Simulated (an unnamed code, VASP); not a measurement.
## Te: VASP beside the unnamed code

```xyz
1
Lattice="-1.8919 1.8919 1.8919 1.8919 -1.8919 1.8919 1.8919 1.8919 -1.8919" Properties=species:S:1:pos:R:3 pbc="T T T"
Te    0.0000    0.0000    0.0000
```

Alike in both runs: functional PBEsol; k mesh 15 × 15 × 15; occupations fermi-dirac, width 0.1 eV; no spin polarisation.

The unnamed code relaxed the structure, and its values are those at the end. VASP's run is a single point on that final structure, the one shown.

```csv
,VASP,unnamed code
version,VASP 6.6.1,unnamed code
potentials or method,"VASP PAW PBE potentials, release 64 (Te)","PAW with the unnamed code's default frozen-core files, scalar-relativistic"
plane-wave cutoff (eV),520,420
valence electrons in the cell,6,16
```

```csv
,VASP,unnamed code,unnamed code less VASP
pressure (GPa),0.0,0.0,+0.01
```

VASP's potentials were made for PBE, not for PBEsol. With one functional, cell and mesh, what is left measures potentials, basis and numerics. VASP's potentials hold 6 valence electrons a cell and the unnamed code's 16, so a difference there can come from the potentials and not from the codes.

Neither program's run includes spin-orbit coupling.

Run times:

- unnamed code: 7.7 s of wall time on 1 thread of an Arm Neoverse V2, started by `dft run input.yaml --threads 1 --pin off --max-ram 3584MiB --backend cpu --events-out ev --progress --plain --runs-dir out`.

Each run was timed once on a shared host, so it is rough. The unnamed code's time covers its whole relaxation, of 5 steps. The unnamed code was a development build. These times show the scale of the cost.
